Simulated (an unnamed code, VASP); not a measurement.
## Sr: VASP beside the unnamed code

File INCAR:

```
SYSTEM = Sr
  ALGO = Fast
  EDIFF = 1E-6
  ENCUT = 520
  GGA = PS
  ISIF = 2
  ISMEAR = 0
  LASPH = .TRUE.
  LCHARG = .TRUE.
  LELF = .TRUE.
  LREAL = .FALSE.
  LVHAR = .TRUE.
  LWAVE = .FALSE.
  NBANDS = 17
  NELM = 80
  PREC = Accurate
  SIGMA = 0.15
```

File KPOINTS:

```
k-points
0
G
  12 12 8
  0 0 0
```

POSCAR

```
Sr
1.0
    3.9359435012      0.0000000000      0.0000000000
   -1.9679717506      3.9411626031      0.0000000000
    0.0000000000      0.0000000000      6.7182569396
Sr
2
Direct
    0.3333333333      0.6666666667      0.2500000000
    0.6666666667      0.3333333333      0.7500000000
```

Input for the unnamed code:

```yaml
crystal:
  lattice:
    - [3.9359435012, 0.0, 0.0]
    - [-1.9679717506, 3.9411626031, 0.0]
    - [0.0, 0.0, 6.7182569396]
  atoms:
    - { symbol: Sr, position: [0.3333333333, 0.6666666667, 0.25] }
    - { symbol: Sr, position: [0.6666666667, 0.3333333333, 0.75] }
basis:
  ecutwfc: 420
kpoints:
  mp_grid: { grid: [12, 12, 8] }
hamiltonian:
  xc: pbesol
  pseudopotentials: { kind: paw }
scf:
  occupations: { method: gaussian, width: 0.15 }
output:
  forces: true
  stress: true
  eigenvalues: true
```

Change from the starting cell: strain +e along x and -e along y -0.0733, strain +e along z and -e/2 along x and y -0.0233.

Alike in both runs: task single point; functional PBEsol; k mesh 12 × 12 × 8; occupations gaussian, width 0.15 eV; no spin polarisation.

|  | VASP | unnamed code |
| --- | --- | --- |
| version | VASP 6.6.1 | unnamed code |
| potentials or method | VASP PAW PBE potentials, release 64 (Sr_sv) | scalar-relativistic, plane waves, PAW |
| plane-wave cutoff (eV) | 520 | 420 |
| valence electrons in the cell | 20 | 20 |

|  | VASP | unnamed code | unnamed code less VASP |
| --- | --- | --- | --- |
| gap on the k mesh at the Fermi level (eV) | none | none | - |
| pressure (GPa) | 0.2 | 0.2 | -0.01 |
| traceless stress, the component that is largest in VASP (GPa) | -1.79 | -1.78 | +0.006 |
| rms of the force components (eV/Å) | 0.086 | 0.086 | -0.0001 |

VASP's potentials were made for PBE, not for PBEsol. Atom by atom the forces differ by 0.000 eV/Å (rms over components). A gap of «none» marks a metal or a gap that the smearing closes. With one functional, cell and mesh, what is left measures potentials, basis and numerics.

Cost of the runs:

- unnamed code: 27 s of wall time on 1 thread of an Arm Neoverse N1, started by `dft run input.yaml --threads 1 --pin off --max-ram 2048MiB --backend cpu --events-out ev --progress --plain --runs-dir out`.

Each time is that of a single run on a host shared with other jobs, which can slow it. A run may also have computed things that aren't shown. The unnamed code was a development build. These times show the scale of the cost.
